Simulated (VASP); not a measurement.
# Sc2BSb3 in VASP: notebook, part 2 of 2

VASP 6.6.1. The steps go on from the part before.

**3. Single point, PBE**

INCAR

```
ALGO = Normal
EDIFF = 1E-6
ENCUT = 520
GGA = PE
ISIF = 2
ISMEAR = 0
LASPH = T
LCHARG = T
LELF = T
LREAL = F
LVHAR = T
LWAVE = F
NBANDS = 52
NELM = 80
PREC = Accurate
SIGMA = 0.2
```

KPOINTS

```
k-points
0
Gamma
  4 4 4
```

POSCAR

```
Sc2BSb3
1.0
   -0.0043238061     -0.0013175100     -5.9359587164
   -0.0019748023      6.0191872359      0.0012813313
    7.7603636276     -3.0120742813      0.0045272590
Sc B Sb
4 2 6
Direct
    0.0756096185      0.4345671567      0.3690204248
    0.5768676950      0.9350747227      0.3688529523
    0.5757002391      0.5664455984      0.6309955858
    0.0765774743      0.0647772918      0.6314552675
    0.9502877206      0.8543933026      0.9999041905
    0.4501218822      0.1446170975      0.9994784515
    0.0813155441      0.6035730481      0.7342721430
    0.0819796999      0.8704403747      0.2659613033
    0.0674374834      0.2178634751      1.0002282403
    0.5815646719      0.1305441342      0.7342151194
    0.5807512305      0.3959985229      0.2656600972
    0.5677867411      0.7817052752      0.9999562242
```

Potentials or basis: VASP PAW PBE potentials, release 64 (Sc_sv, B, Sb).

On the command line:

```
> cat potpaw_PBE.64/Sc_sv/POTCAR potpaw_PBE.64/B/POTCAR potpaw_PBE.64/Sb/POTCAR > POTCAR
> mpirun -np 1 vasp_std > vasp.out
```

OUTCAR:

```text
EDIFF = 1E-6
   ENCUT = 520
   GGA = PE
   ISIF = 2
   ISMEAR = 0
   LASPH = T
   LREAL = F
   NELM = 80
   PREC = Accurate

 ion  position               nearest neighbor table
   1  0.076  0.435  0.369-   7 2.84   9 2.87   8 3.04  11 3.04  11 3.11   8 3.19
   2  0.577  0.935  0.369-  10 2.84  12 2.87  11 3.04   8 3.04   8 3.10  11 3.19
   3  0.576  0.566  0.631-  11 2.84  12 2.87  10 3.04   7 3.04   7 3.11  10 3.19
   4  0.077  0.065  0.631-   8 2.84   9 2.87   7 3.04  10 3.05  10 3.10   7 3.19
   5  0.950  0.854  1.000-   9 2.29  12 2.31   7 2.32   8 2.32
[... 1563 lines left out ...]
 -----------------------------------------------------------------------------
  energy-cutoff  :      520.00
  volume of cell :      277.24
      direct lattice vectors                 reciprocal lattice vectors
    -0.004323806 -0.001317510 -5.935958716     0.000112213  0.000035899 -0.168464873
    -0.001974802  6.019187236  0.001281331     0.064491345  0.166156563 -0.000083855
     7.760363628 -3.012074281  0.004527259     0.128876415  0.000042302 -0.000093884

 POSITION                                       TOTAL-FORCE (eV/Angst)
 -----------------------------------------------------------------------------------
      2.86255      1.50412     -0.44659         0.009493     -0.002719      0.004539
      2.85809      4.51662     -3.42139         0.007013     -0.004315      0.009421
      4.89315      1.50818     -3.41375        -0.002008     -0.006897     -0.002144
      4.89986     -1.51218     -0.45162        -0.013064      0.005718      0.006659
      7.75382      2.12972     -5.63525         0.003608     -0.012831      0.012230
      7.75408     -2.14062     -2.66719         0.000972      0.021468      0.015673
      5.69668      1.42123     -0.47859        -0.003306     -0.016077     -0.016262
      2.06188      4.43814     -0.48431         0.006916     -0.023776     -0.010877
      0.00105      1.31058     -0.40003        -0.004061      0.047327      0.008518
      5.69500     -1.42651     -3.44865        -0.009184      0.017332     -0.022827
      2.05833      1.58264     -3.44561         0.006158      0.017831     -0.026453
      7.75603      1.69254     -3.36483        -0.002537     -0.043060      0.021522
 -----------------------------------------------------------------------------------
    total drift:                               -0.000008     -0.000030     -0.000505

  FREE ENERGIE OF THE ION-ELECTRON SYSTEM (eV)
  ---------------------------------------------------
  free  energy   TOTEN  =       -66.1259653702 eV

  energy  without entropy=      -66.0710393569  energy(sigma->0) =      -66.09850236
```

OSZICAR:

```text
N       E                     dE             d eps       ncg     rms          rms(c)
DAV:   1     0.113813987509E+04    0.11381E+04   -0.31551E+04  3776   0.139E+03
DAV:   2     0.869794612801E+02   -0.10512E+04   -0.10301E+04  5024   0.551E+02
DAV:   3    -0.616279981139E+02   -0.14861E+03   -0.14091E+03  6424   0.221E+02
DAV:   4    -0.725530580852E+02   -0.10925E+02   -0.10632E+02  6120   0.619E+01
DAV:   5    -0.728715812957E+02   -0.31852E+00   -0.31642E+00  6008   0.126E+01    0.155E+01
DAV:   6    -0.664524755465E+02    0.64191E+01   -0.31105E+01  6032   0.313E+01    0.706E+00
DAV:   7    -0.662469507265E+02    0.20552E+00   -0.54753E+00  6328   0.134E+01    0.458E+00
DAV:   8    -0.661263144476E+02    0.12064E+00   -0.76907E-01  5472   0.470E+00    0.120E+00
DAV:   9    -0.661266608718E+02   -0.34642E-03   -0.93111E-02  5800   0.155E+00    0.503E-01
DAV:  10    -0.661258501072E+02    0.81076E-03   -0.22260E-02  5992   0.809E-01    0.198E-01
DAV:  11    -0.661258972316E+02   -0.47124E-04   -0.20352E-03  5816   0.377E-01    0.119E-01
DAV:  12    -0.661259401457E+02   -0.42914E-04   -0.62143E-04  5576   0.207E-01    0.454E-02
DAV:  13    -0.661259700312E+02   -0.29885E-04   -0.22174E-04  6008   0.104E-01    0.141E-02
DAV:  14    -0.661259679145E+02    0.21167E-05   -0.35550E-05  5536   0.529E-02    0.105E-02
DAV:  15    -0.661259665195E+02    0.13950E-05   -0.92990E-06  5072   0.252E-02    0.531E-03
DAV:  16    -0.661259652538E+02    0.12658E-05   -0.12101E-06  3280   0.908E-03    0.225E-03
DAV:  17    -0.661259653702E+02   -0.11647E-06   -0.44772E-07  3000   0.771E-03
   1 F= -.66125965E+02 E0= -.66098502E+02  d E =-.549260E-01
```

stdout:

```text
POSCAR found type information on POSCAR ScB Sb
 POSCAR found :  3 types and      12 ions
 scaLAPACK will be used
 LDA part: xc-table for (Slater+PW92), standard interpolation
 POSCAR, INCAR and KPOINTS ok, starting setup
 FFT: planning ... GRIDC
 FFT: planning ... GRID_SOFT
 FFT: planning ... GRID
 WAVECAR not read
 entering main loop
```

It took 22 min on 1 thread of Intel Xeon 8259CL, shared host; peak memory 0.66 GiB.

What came out:

```
Free energy            : -66.1260 eV
Pressure               : 0.2 GPa
Largest force          : 0.048 eV/Å
Band gap on the k mesh : zero (bands 40 and 41 overlap by 0.11 eV)
```

Forces in eV/Å, atoms in the order of the input:
```
Sc   0.009 -0.003  0.005
Sc   0.007 -0.004  0.009
Sc  -0.002 -0.007 -0.002
Sc  -0.013  0.006  0.007
B    0.004 -0.013  0.012
B    0.001  0.021  0.016
Sb  -0.003 -0.016 -0.016
Sb   0.007 -0.024 -0.011
Sb  -0.004  0.047  0.009
Sb  -0.009  0.017 -0.023
Sb   0.006  0.018 -0.026
Sb  -0.003 -0.043  0.022
```

Levels at points of the mesh, in eV from the Fermi level:
```csv
k point,band 38,band 39,band 40,band 41,band 42,band 43
"(0.00, 0.00, 0.00)",-0.53,-0.30,0.05,0.28,0.54,0.77
"(0.50, 0.00, 0.00)",-0.68,-0.44,-0.44,0.11,0.12,0.55
"(0.00, 0.50, 0.00)",-0.85,-0.75,-0.28,0.38,0.48,0.83
"(0.50, 0.50, 0.00)",-1.31,-1.19,-1.18,0.44,0.45,1.24
"(0.00, 0.00, 0.50)",-0.64,-0.40,-0.29,0.18,0.25,0.44
"(0.50, 0.00, 0.50)",-1.27,-1.01,-1.00,0.80,0.80,1.23
"(0.00, 0.50, 0.50)",-0.86,-0.75,-0.28,0.38,0.47,0.83
"(0.50, 0.50, 0.50)",-1.31,-1.19,-1.18,0.44,0.44,1.24
```

Caveat: spin-orbit coupling is left out, which moves the levels of the heavy elements.
